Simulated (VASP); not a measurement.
# Li (Im-3m) in VASP: a series of runs

Runs on Li. Level: PBEsol. Tasks: single point.

Program: VASP 6.6.1. These are calculated values, not measurements. Logs are shortened: lines on timing, memory, paths and dates and some standing lists are left out, and cuts for length are marked.

**1. The cell of the first run**

The structure is cubic, space group Im-3m (No. 229). The conventional cell has a = 3.420 Å, b = 3.420 Å, c = 3.420 Å, α = 90.00°, β = 90.00°, γ = 90.00°. Within 3.9 Å of Li (site symmetry m-3m) lie 14 Li at 2.96 to 3.42 Å.

**2. Single point, PBEsol**

Input file INCAR:

```
SYSTEM = Li
ALGO     = Normal         ! electronic algorithm
EDIFF    = 1E-6           ! SCF threshold, eV
ENCUT    = 750            ! plane-wave cutoff, eV
GGA      = PS             ! functional
GGA_COMPAT= .False.      
ISIF     = 2              ! what is computed and relaxed
ISMEAR   = -1             ! smearing method
LASPH    = .True.         ! aspherical terms in the spheres
LCHARG   = .False.        ! write CHGCAR
LREAL    = .False.        ! projectors in reciprocal space
LWAVE    = .False.        ! write WAVECAR
NBANDS   = 8              ! bands
NELM     = 120            ! most SCF steps
PREC     = Accurate       ! precision mode
SIGMA    = 0.1            ! smearing width, eV
```

Input file KPOINTS:

```
k-points
0
Gamma
  17 17 17
  0 0 0
```

Input file POSCAR:

```
Li
1.0
    1.7098263029      1.7098263029      1.7098263029
   -1.7098263029      1.7098263029      1.7098263029
   -1.7098263029     -1.7098263029      1.7098263029
Li
1
Direct
    0.0000000000      0.0000000000      0.0000000000
```

Potentials or basis: VASP PAW PBE potentials, release 64 (Li_sv).

The run is started by

```console
cat potpaw_PBE.64/Li_sv/POTCAR > POTCAR
mpirun -np 1 vasp_std > vasp.out
```

OUTCAR:

```text
SYSTEM = Li
   EDIFF = 1E-6
   ENCUT = 750
   GGA = PS
   ISIF = 2
   ISMEAR = -1
   LASPH = .True.
   LREAL = .False.
   NELM = 120
   PREC = Accurate

 ion  position               nearest neighbor table
   1  0.000  0.000  0.000-

  LATTYP: Found a body centered cubic cell.
 ALAT       =     3.4196526058

  Lattice vectors:

 A1 = (   1.7098263029,  -1.7098263029,  -1.7098263029)
 A2 = (   1.7098263029,   1.7098263029,   1.7098263029)
 A3 = (  -1.7098263029,  -1.7098263029,   1.7098263029)

Analysis of symmetry for initial positions (statically):
=====================================================================
 Subroutine PRICEL returns:
 Original cell was already a primitive cell.

 Routine SETGRP: Setting up the symmetry group for a
 body centered cubic supercell.

 Subroutine GETGRP returns: Found 48 space group operations
 (whereof 48 operations were pure point group operations)
 out of a pool of 48 trial point group operations.

The static configuration has the point symmetry O_h .

Analysis of symmetry for dynamics (positions and initial velocities):
=====================================================================
 Subroutine PRICEL returns:
 Original cell was already a primitive cell.

 Routine SETGRP: Setting up the symmetry group for a
 body centered cubic supercell.

 Subroutine GETGRP returns: Found 48 space group operations
 (whereof 48 operations were pure point group operations)
 out of a pool of 48 trial point group operations.

The dynamic configuration has the point symmetry O_h .

 Subroutine INISYM returns: Found 48 space group operations
 (whereof 48 operations are pure point group operations),
 and found     1 'primitive' translations

----------------------------------------------------------------------------------------

                                     Primitive cell

  volume of cell :      19.9947

  direct lattice vectors                    reciprocal lattice vectors
     1.709826303  1.709826303  1.709826303     0.292427365  0.000000000  0.292427365
    -1.709826303  1.709826303  1.709826303    -0.292427365  0.292427365  0.000000000
    -1.709826303 -1.709826303  1.709826303     0.000000000 -0.292427365  0.292427365

  length of vectors
     2.961506029  2.961506029  2.961506029     0.413554745  0.413554745  0.413554745

  position of ions in fractional coordinates (direct lattice)
     0.000000000  0.000000000  0.000000000

  ion indices of the primitive-cell ions
   primitive index   ion index
                 1           1

----------------------------------------------------------------------------------------

 KPOINTS: k-points

Automatic generation of k-mesh.
 Grid dimensions read from file:
 generate k-points for:   17   17   17

 Generating k-lattice:

  Cartesian coordinates                     Fractional coordinates (reciprocal lattice)
     0.017201610  0.000000000  0.017201610     0.058823529  0.000000000  0.000000000
    -0.017201610  0.017201610  0.000000000     0.000000000  0.058823529  0.000000000
     0.000000000 -0.017201610  0.017201610     0.000000000  0.000000000  0.058823529

  Length of vectors
     0.024326750  0.024326750  0.024326750

  Shift w.r.t. Gamma in fractional coordinates (k-lattice)
     0.000000000  0.000000000  0.000000000

 Subroutine IBZKPT returns following result:
 ===========================================

 Found    165 irreducible k-points:

 Following reciprocal coordinates:
            Coordinates               Weight
  0.000000  0.000000  0.000000      1.000000
  0.058824  0.000000  0.000000     12.000000
  0.117647  0.000000  0.000000     12.000000
  0.176471  0.000000  0.000000     12.000000
  0.235294  0.000000  0.000000     12.000000
  0.294118  0.000000  0.000000     12.000000
[... 16 lines left out ...]
 -0.470588  0.117647 -0.000000     48.000000
  0.352941  0.176471  0.000000     24.000000
 [... further k-points ...]
   k-points           NKPTS =    165   k-points in BZ     NKDIM =    165   number of bands    NBANDS=      8
   number of dos      NEDOS =    301   number of ions     NIONS =      1
   total plane-waves  NPLWV =  21952
   dimension x,y,z NGX =    28 NGY =   28 NGZ =   28
   dimension x,y,z NGXF=    56 NGYF=   56 NGZF=   56
   ions per type =               1
   NGX,Y,Z   is equivalent  to a cutoff of  15.72, 15.72, 15.72 a.u.
   NGXF,Y,Z  is equivalent  to a cutoff of  31.44, 31.44, 31.44 a.u.
 SYSTEM =  Li
   PREC   = accura    normal or accurate (medium, high low for compatibility)
   ISTART =      0    job   : 0-new  1-cont  2-samecut
   ICHARG =      2    charge: 1-file 2-atom 10-const
   ISPIN  =      1    spin polarized calculation?
   LNONCOLLINEAR =      F non collinear calculations
   LSORBIT =      F    spin-orbit coupling
   LASPH  =      T    aspherical Exc in radial PAW
   ENCUT  =  750.0 eV  55.12 Ry    7.42 a.u.   6.61  6.61  6.61*2*pi/ulx,y,z
   NELM   =    120;   NELMIN=  2; NELMDL= -5     # of ELM steps
   EDIFF  = 0.1E-05   stopping-criterion for ELM
   LREAL  =      F    real-space projection
   EDIFFG = 0.1E-04   stopping-criterion for IOM
   NSW    =      0    number of steps for IOM
   IBRION =     -1    ionic relax: 0-MD 1-quasi-New 2-CG
   NFREE  =      0    steps in history (QN), initial steepest desc. (CG)
   ISIF   =      2    stress and relaxation
   ISYM   =      2    0-nonsym 1-usesym 2-fastsym
   POTIM  = 0.5000    time-step for ionic-motion
   TEBEG  =    0.0;   TEEND  =   0.0 temperature during run
   PSTRESS=    0.0 pullay stress
   NELECT =       3.0000    total number of electrons
   NUPDOWN=      -1.0000    fix difference up-down
   EMIN   =  10.00;   EMAX   =-10.00  energy-range for DOS
   EFERMI =   0.00;   METHOD = LEGACY
   ISMEAR =    -1;   SIGMA  =   0.10  broadening in eV -4-tet -1-fermi 0-gaus
   EFERMI_NEDOS =   21; number of points for ismear=-14 and -15
   IALGO  =     38    algorithm
   IMIX   =      4    mixing-type and parameters
     AMIX     =   0.40;   BMIX     =  1.00
     AMIX_MAG =   1.60;   BMIX_MAG =  1.00
  volume/ion in A,a.u.               =      19.99       134.93
  Fermi-wavevector in a.u.,A,eV,Ry     =   0.869915  1.643900 10.296227  0.756751
  Thomas-Fermi vector in A             =   1.988805
   LORBIT       =      0    0 simple, 1 ext, 2 COOP (PROOUT), +10 PAW based schemes
   GGA     = PS    functional components
   LHFCALC =     F    Hartree Fock is set to
   AEXX    =    0.0000 exact exchange contribution
   IVDW    =     0    specifies the selected vdW correction
   LEPSILON=     F    determine dielectric tensor
   LRPA    =     F    only Hartree local field effects (RPA)
 non-spin polarized calculation
  energy-cutoff  :      750.00
  volume of cell :       19.99
 maximum number of plane-waves:       959
   NGX = 13   NGY = 13   NGZ = 13

 number of electron       3.0000003 magnetization

 Free energy of the ion-electron system (eV)
  ---------------------------------------------------
  ext. energy  EPLUGINS =         0.00000000
  ---------------------------------------------------
  free energy    TOTEN  =        -1.97416198 eV

  energy without entropy =       -1.95757652  energy(sigma->0) =       -1.96586925

 E-fermi :   0.6766     XC(G=0):  -7.0513

 val. band max:        0.6408167499   @ k =   0.1765  -0.4706   0.1765
 cond. band min:       0.6926370915   @ k =   0.1765  -0.4706   0.1176
 fundamental gap:      0.0518203415
 Fermi energy:         0.6766021162

 k-point     1 :       0.0000    0.0000    0.0000
  band No.  band energies     occupation
      1     -45.2158      2.00000
      2      -2.9208      2.00000
      3      15.4374      0.00000
      4      15.4374      0.00000
      5      15.4374      0.00000
      6      20.1922      0.00000
      7      20.1922      0.00000
      8      20.1922      0.00000

 k-point     2 :       0.0588    0.0000    0.0000
  band No.  band energies     occupation
      1     -45.2151      2.00000
      2      -2.8546      2.00000
      3      14.9844      0.00000
      4      15.0922      0.00000
      5      15.3197      0.00000
      6      19.1155      0.00000
      7      19.2906      0.00000
      8      20.4773      0.00000

 k-point     3 :       0.1176    0.0000    0.0000
  band No.  band energies     occupation
      1     -45.2130      2.00000
      2      -2.6568      2.00000
      3      13.6471      0.00000
      4      14.3389      0.00000
      5      14.9834      0.00000
      6      18.0869      0.00000
      7      18.1109      0.00000
      8      20.0636      0.00000

 k-point     4 :       0.1765    0.0000    0.0000
  band No.  band energies     occupation
      1     -45.2098      2.00000
      2      -2.3270      2.00000
      3      11.8191      0.00000
      4      13.5145      0.00000
      5      14.4963      0.00000
      6      17.0659      0.00000
      7      17.6621      0.00000
      8      20.0577      0.00000

 k-point     5 :       0.2353    0.0000    0.0000
  band No.  band energies     occupation
      1     -45.2060      2.00000
      2      -1.8659      2.00000
      3       9.9117      0.00000
      4      12.7611      0.00000
      5      13.9617      0.00000
      6      16.1872      0.00000
      7      17.5417      0.00000
      8      20.3859      0.00000

 k-point     6 :       0.2941    0.0000    0.0000
  band No.  band energies     occupation
      1     -45.2020      2.00000
      2      -1.2782      2.00000
      3       8.0973      0.00000
      4      12.1319      0.00000
      5      13.4664      0.00000
      6      15.4816      0.00000
      7      17.5849      0.00000
      8      20.9698      0.00000

 k-point     7 :       0.3529    0.0000    0.0000
  band No.  band energies     occupation
      1     -45.1984      2.00000
      2      -0.5792      1.99999
      3       6.4525      0.00000
      4      11.6492      0.00000
      5      13.0639      0.00000
      6      14.9514      0.00000
      7      17.7169      0.00000
      8      21.7429      0.00000
[... 133 lines left out ...]
 k-point    20 :       0.3529    0.1176    0.0000
  band No.  band energies     occupation
      1     -45.2008      2.00000
      2      -1.0749      2.00000
      3       8.1517      0.00000
      4      10.7072      0.00000
      5      12.5376      0.00000
      6      17.3415      0.00000
      7      17.8849      0.00000
      8      21.1204      0.00000

 k-point    21 :       0.4118    0.1176    0.0000
  band No.  band energies     occupation
      1     -45.1975      2.00000
      2      -0.3689      1.99994
      3       6.5189      0.00000
      4      10.2433      0.00000
      5      12.1095      0.00000
      6      17.0608      0.00000
      7      18.1137      0.00000
      8      21.7568      0.00000

 k-point    22 :       0.4706    0.1176    0.0000
  band No.  band energies     occupation
      1     -45.1950      2.00000
      2       0.4043      1.87669
      3       5.1156      0.00000
      4       9.9316      0.00000
      5      11.8158      0.00000
      6      16.8328      0.00000
      7      18.3832      0.00000
      8      22.4644      0.00000

 k-point    23 :      -0.4706    0.1176   -0.0000
  band No.  band energies     occupation
      1     -45.1937      2.00000
      2       1.0547      0.04458
      3       4.1472      0.00000
      4       9.7751      0.00000
      5      11.6667      0.00000
      6      16.7100      0.00000
      7      18.5685      0.00000
      8      23.1998      0.00000

 k-point    24 :       0.3529    0.1765    0.0000
  band No.  band energies     occupation
      1     -45.2011      2.00000
      2      -1.1369      2.00000
      3       8.7439      0.00000
      4      10.0615      0.00000
      5      12.5439      0.00000
      6      17.6329      0.00000
      7      18.2417      0.00000
      8      21.1922      0.00000

 [... further k-points ...]

------------------------ aborting loop because EDIFF is reached ----------------------------------------

  FORCE on cell =-STRESS in cart. coord.  units (eV):
  Direction    XX          YY          ZZ          XY          YZ          ZX
  --------------------------------------------------------------------------------------
  -------------------------------------------------------------------------------------
  Total        0.0098948      0.0098948      0.0098948      0.0000000      0.0000000      0.0000000
  in kB        0.7928709      0.7928709      0.7928709      0.0000000      0.0000000      0.0000000
  external PRESSURE =       0.7928709 kB  Pullay stress =       0.0000000 kB

 VOLUME and BASIS-vectors are now :
 -----------------------------------------------------------------------------
  energy-cutoff  :      750.00
  volume of cell :       19.99
      direct lattice vectors                 reciprocal lattice vectors
     1.709826303  1.709826303  1.709826303     0.292427365  0.000000000  0.292427365
    -1.709826303  1.709826303  1.709826303    -0.292427365  0.292427365  0.000000000
    -1.709826303 -1.709826303  1.709826303     0.000000000 -0.292427365  0.292427365

 POSITION                                       TOTAL-FORCE (eV/Angst)
 -----------------------------------------------------------------------------------
      0.00000      0.00000      0.00000         0.000000     -0.000000      0.000000
 -----------------------------------------------------------------------------------
    total drift:                               -0.000000     -0.000000     -0.000000

  FREE ENERGIE OF THE ION-ELECTRON SYSTEM (eV)
  ---------------------------------------------------
  free  energy   TOTEN  =        -1.9741619780 eV

  energy  without entropy=       -1.9575765162  energy(sigma->0) =       -1.96586925
```

It took 38 s on 1 thread of Intel Xeon 8481C, shared host; peak memory 0.17 GiB.

Results:

- Free energy: -1.9742 eV
- Pressure: 0.1 GPa
- Band gap on the k mesh: zero (an odd number of electrons rules out a gap without spin polarisation)

Caveat: the PAW data sets were made with another functional, which shifts forces and pressure a little.

**3. Single point, PBEsol**

This run uses another cell than the first one, of 20.20 Å³/atom.

Input file INCAR:

```
SYSTEM = Li
  ALGO = Normal
  EDIFF = 1E-6
  ENCUT = 750
  GGA = PS
  GGA_COMPAT = .False.
  ISIF = 2
  ISMEAR = -1
  LASPH = .True.
  LCHARG = .False.
  LREAL = .False.
  LWAVE = .False.
  NBANDS = 8
  NELM = 120
  PREC = Accurate
  SIGMA = 0.1
```

Input file KPOINTS:

```
k-points
0
Gamma
  16 16 16
  0 0 0
```

Input file POSCAR:

```
Li
1.0
    1.7155640181      1.7155640181      1.7155640181
   -1.7155640181      1.7155640181      1.7155640181
   -1.7155640181     -1.7155640181      1.7155640181
Li
1
Direct
    0.0000000000      0.0000000000      0.0000000000
```

Potentials or basis: VASP PAW PBE potentials, release 64 (Li_sv).

The run is started by

```console
cat potpaw_PBE.64/Li_sv/POTCAR > POTCAR
mpirun -np 1 vasp_std > vasp.out
```

It took 26 s on 1 thread of Intel Xeon (Emerald Rapids), shared host; peak memory 0.16 GiB.

Results (log left out):

| Property | Result |
| --- | --- |
| Free energy | -1.9751 eV |
| Pressure | -0.1 GPa |
| Band gap on the k mesh | zero (an odd number of electrons rules out a gap without spin polarisation) |

Levels at points of the mesh, in eV from the Fermi level:
```
           k point  band 1  band 2  band 3  band 4
(0.00, 0.00, 0.00)  -45.89   -3.57   14.67   14.67
(0.50, 0.00, 0.00)  -45.87    0.25    3.27   10.41
(0.50, 0.50, 0.50)  -45.86    5.54    5.54    5.54
```

Caveat: the PAW data sets were made with another functional, which shifts forces and pressure a little.

**4. Single point, PBEsol**

This run uses another cell than the first one, of 20.20 Å³/atom.

Input file INCAR:

```
SYSTEM = Li
PREC = Accurate ; ENCUT = 750
EDIFF = 1E-6 ; ISMEAR = -1
SIGMA = 0.1 ; LREAL = .FALSE.
LASPH = .TRUE. ; NELM = 120
ALGO = Normal ; ISIF = 2
LWAVE = .FALSE. ; LCHARG = .FALSE.
GGA = PS ; NBANDS = 8
GGA_COMPAT = .FALSE.
```

Input file KPOINTS:

```
Automatic mesh
0
G
  17 17 17
  0 0 0
```

POSCAR is that of step 3.

The run is started by

```console
cat potpaw_PBE.64/Li_sv/POTCAR > POTCAR
mpirun -np 1 vasp_std > vasp.out
```

It took 28 s on 1 thread of Intel Xeon 8481C, shared host; peak memory 0.17 GiB.

It converged, with:

```
Free energy            : -1.9743 eV
Pressure               : -0.1 GPa
Band gap on the k mesh : zero (an odd number of electrons rules out a gap without spin polarisation)
```

Levels at points of the mesh, in eV from the Fermi level:
```csv
k point,band 1,band 2,band 3,band 4
"(0.00, 0.00, 0.00)",-45.91,-3.58,14.66,14.66
```

Caveat: the PAW data sets were made with another functional, which shifts forces and pressure a little.

[end of part 1 of 2]

The gap in the log of VASP goes by the Fermi energy; the results here count the filled bands.